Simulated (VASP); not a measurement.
Crystal: PdPt2.

```
Pd Pt
1.0
    -1.63747    1.63747    4.01692
     1.63747   -1.63747    4.01692
     1.63747    1.63747   -4.01692
Pd Pt
1 2
Direct
  0.00000 0.00000 0.00000
  0.66500 0.66500 0.00000
  0.33500 0.33500 0.00000
```

```yaml
Program: VASP 6.6.1
Task: relaxation of cell and atoms
Functional: PBE
Potentials_or_basis: VASP PAW PBE potentials, release 64 (Pd, Pt)
Cutoff: 600 eV
k_mesh: 8 × 8 × 8
Occupations: gaussian, width 0.1 eV
Spin: no spin polarisation
```

At the start: pressure 23.4 GPa; volume 14.36 Å³/atom.

Q: How do energy, volume and symmetry change on relaxing?

A: Over 7 steps the energy falls by 87.9 meV/atom and the volume is 15.63 Å³/atom (+8.8 %); space group I4/mmm (No. 139, to 0.1 Å) before and after.

The path:
```tsv
step	energy change (eV)	largest force (eV/Å)	pressure (GPa)	volume (Å³)
1	0.0000	0.4331	23.40	43.08
2	0.7828	0.2216	-24.96	57.53
3	-0.2572	0.2517	-1.59	47.24
4	-0.2588	0.2576	-0.32	46.96
5	-0.2588	0.2591	0.04	46.88
6	-0.2634	0.0815	0.20	46.88
7	-0.2638	0.0066	0.30	46.88
```

Final structure:
```xyz
3
Lattice="-1.6872 1.6872 4.1170 1.6872 -1.6872 4.1170 1.6872 1.6872 -4.1170" Properties=species:S:1:pos:R:3 pbc="T T T"
Pd    0.0000    0.0000    0.0000
Pt    0.0000    0.0000    5.4981
Pt    0.0000    0.0000    2.7358
```

Time and hardware: the PBE cell relaxation behind this (3 atoms in its input) needed 6.2 min of wall time on one MPI rank of Intel Xeon 8481C. Launch command: `mpirun -np 1 vasp_std > vasp.out`. The host was shared, so the time is rough.
